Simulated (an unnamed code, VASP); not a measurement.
**FeCo in VASP and in the unnamed code**

The input INCAR:

```
ALGO = Normal
EDIFF = 1E-6
ENCUT = 600
GGA = PE
GGA_COMPAT = F
ISIF = 2
ISMEAR = 0
ISYM = -1
KPAR = 4
LASPH = T
LCHARG = T
LMAXMIX = 4
LORBIT = 11
LORBMOM = T
LREAL = F
LSORBIT = T
LVHAR = T
LWAVE = F
MAGMOM = 0 0 2.98 0 0 1.99
NBANDS = 29
NELM = 200
PREC = Accurate
SIGMA = 0.05
```

File KPOINTS:

```
k-points
0
Gamma
  8 8 8
```

Contents of POSCAR:

```
FeCo
1.0
    2.8569993142      0.0000000000      0.0000000000
    0.0000000000      2.8569993142      0.0000000000
    0.0000000000      0.0000000000      2.8569993142
Fe Co
1 1
Direct
    0.5000000000      0.5000000000      0.5000000000
    0.0000000000      0.0000000000      0.0000000000
```

Input for the unnamed code:

```yaml
crystal:
  lattice:
    - [2.8569993142, 0.0, 0.0]
    - [0.0, 2.8569993142, 0.0]
    - [0.0, 0.0, 2.8569993142]
  atoms:
    - { symbol: Fe, position: [0.5, 0.5, 0.5], spin: 2.98, spin_axis: [0.0, 0.0, 1.0] }
    - { symbol: Co, position: [0.0, 0.0, 0.0], spin: 1.99, spin_axis: [0.0, 0.0, 1.0] }
  symmetry: { detect: false, analysis: as_solved }
basis:
  ecutwfc: 420
  ecutrho_ratio: 4
kpoints:
  mp_grid: { grid: [8, 8, 8] }
hamiltonian:
  xc: pbe
scf:
  occupations: { method: gaussian, width: 0.05 }
  lower_state_search: "off"
  n_extra_bands: 52
output:
  forces: true
  stress: true
  eigenvalues: true
  populations: true
  wannier:
    kmesh: [6, 6, 6]
    projections:
      - { site: 0, l: s, shell: 4 }
      - { site: 0, l: p, shell: 4 }
      - { site: 0, l: d, shell: 3 }
      - { site: 1, l: s, shell: 4 }
      - { site: 1, l: p, shell: 4 }
      - { site: 1, l: d, shell: 3 }
    minimise: true
    stability_check: false
    conv_tol: 1.0e-06
    disentanglement:
      window: [4.603, 61.103]
      frozen_window: [9.103, 19.603]
      conv_tol: 1.0e-08
    ahc:
      kmesh: [24, 24, 24]
      sigma_tolerance_s_per_cm: 15.0
      fermi_levels: [17.9031, 18.0031, 18.1031, 18.2031, 18.3031]
magnetization:
  noncollinear: true
  spin_orbit: true
checkpoint:
  read: start.run
  write: ck
  compress: false
  write_wavefunctions: false
  write_every: 100000
```

Alike in both runs: task single point; functional PBE; k mesh 8 × 8 × 8; occupations gaussian, width 0.05 eV; non-collinear spin, spin-orbit coupling.

|  | VASP | unnamed code |
| --- | --- | --- |
| version | VASP 6.6.1 | unnamed code |
| potentials or method | VASP PAW PBE potentials, release 64 (Fe, Co) | plane waves, PAW |
| plane-wave cutoff (eV) | 600 | 420 |
| valence electrons in the cell | 17 | 33 |

```tsv
	VASP	unnamed code	unnamed code less VASP
pressure (GPa)	-2.2	-1.7	+0.49
net moment per atom (μB)	2.32	2.32	-0.001
```

VASP's potentials hold 17 valence electrons a cell and the unnamed code's 33, so a difference there can come from the potentials and not from the codes. The unnamed code's warnings: eigensolver not converged, level check without full symmetry, stress scf threshold loose.

Time and hardware:

|  | VASP | unnamed code |
| --- | --- | --- |
| wall time | not given | 176 s |
| run on | 4 cores (one MPI rank each) | 8 threads |
| processor | Intel Xeon Platinum 8488C (Sapphire Rapids) | AMD EPYC 7R43 (Zen 3) |
| launch command | `mpirun -np 4 vasp_ncl > vasp.out` | `dft run input.yaml --threads 8 --pin off --max-ram 15360MiB --backend cpu --events-out ev --progress --plain --runs-dir out` |

Each run was timed once on a shared host, so it is rough. A time includes anything else that the run computed. The unnamed code was a development build.
